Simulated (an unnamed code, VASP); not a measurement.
**One calculation of BiO, two programs**

```
Bi O
1.0
     1.97287    1.13904    3.08013
    -1.97287    1.13904    3.08013
     0.00000   -2.27807    3.08013
Bi O
1 1
Direct
  0.00727 0.00727 0.00727
  0.26773 0.26773 0.26773
```

Change from the starting cell: volume scaled by 0.96.

Alike in both runs: task single point; functional LDA; k mesh 8 × 8 × 8; occupations fermi-dirac, width 0.05 eV; no spin polarisation.

```csv
,VASP,unnamed code
version,VASP 6.6.1,unnamed code
potentials or method,"VASP PAW LDA potentials, release 64 (Bi_d, O), cutoff 600 eV","all-electron LAPW, scalar-relativistic"
```

|  | VASP | unnamed code | unnamed code less VASP |
| --- | --- | --- | --- |
| gap on the k mesh at the Fermi level (eV) | none | none | - |
| pressure (GPa) | -1.7 | -1.8 | -0.15 |
| traceless stress, the component that is largest in VASP (GPa) | -0.08 | -0.03 | +0.040 |
| rms of the force components (eV/Å) | 0.014 | 0.015 | +0.0003 |

LDA's correlation is that of Perdew and Zunger in VASP and of Perdew and Wang (1992) in the unnamed code. Atom by atom the forces differ by 0.000 eV/Å (rms over components). A gap of «none» marks a metal or a gap that the smearing closes. The unnamed code ran all-electron here, and VASP with PAW potentials.

Spin-orbit coupling is off throughout.

Run times:

|  | VASP | unnamed code |
| --- | --- | --- |
| wall time | not given | 11 s |
| run on | 1 core | 1 thread |
| processor | Intel Xeon 8259CL | AMD EPYC 9R45 (Zen 5) |
| launch command | `mpirun -np 1 vasp_std > vasp.out` | `dft run input.yaml --threads 1 --pin off --max-ram 3072MiB --backend cpu --events-out ev --progress --plain --runs-dir out` |

Each time is that of a single run on a host shared with other jobs, which can slow it. A run may also have computed things that aren't shown. The unnamed code was a development build. These times show the scale of the cost.
